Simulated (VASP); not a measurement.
Write the native input for VASP 6.6.1 that does the following.

```yaml
Task: relaxation of cell and atoms
Functional: PBE
Potentials_or_basis: VASP PAW PBE potentials, release 64 (In_d, As)
Cutoff: 600 eV
k_mesh: 14 × 14 × 14
Occupations: gaussian, width 0.1 eV
Spin: no spin polarisation
Dipole_correction: no
Further_INCAR_settings: ALGO = Normal; EDIFF = 1e-06; IBRION = 2; EDIFFG = -0.01; NSW = 100; ISIF = 3
```

The structure of InAs3 lies in POSCAR:

```
InAs3
1.0
   -2.2602120600      2.2602120600      4.1046098200
    2.2602120600     -2.2602120600      4.1046098200
    2.2602120600      2.2602120600     -4.1046098200
In As
1 3
Direct
    0.0000000000      0.0000000000      0.0000000000
    0.5000000000      0.5000000000      0.0000000000
    0.7500000000      0.2500000000      0.5000000000
    0.2500000000      0.7500000000      0.5000000000
```

The cell was generated, and may not be a known phase.

One way to write it, as run:

INCAR

```
  PREC = Accurate
  ENCUT = 600
  EDIFF = 1E-6
  ISMEAR = 0
  SIGMA = 0.1
  LREAL = False
  LASPH = True
  NELM = 80
  ALGO = Normal
  ISIF = 3
  LWAVE = False
  LCHARG = False
  GGA = PE
  IBRION = 2
  NSW = 100
  EDIFFG = -0.01
```

KPOINTS

```
Automatic mesh
0
Gamma
  14 14 14
```

Potentials or basis: VASP PAW PBE potentials, release 64 (In_d, As).

Launch:

```console
$ cat potpaw_PBE.64/In_d/POTCAR potpaw_PBE.64/As/POTCAR > POTCAR
$ mpirun -np 1 vasp_std > vasp.out
```

Results of the run:

The relaxed volume is 20.85 Å³/atom. The relaxed cell is a = 4.934 Å, b = 4.934 Å, c = 4.934 Å, α = 121.14°, β = 121.14°, γ = 88.04° and the space group after relaxing (to 0.1 Å) is I4/mmm (No. 139). The energy gained by relaxing is 33.7 meV/atom, the ionic steps are 11 and the pressure after relaxing is 0.0 GPa.

Caveat: the highest band is partly filled, so the run has too few bands.

Run time: 22 min on 1 thread of Intel(R) Xeon(R) 6975P-C (Granite Rapids), on a shared host, peak memory 0.63 GiB.
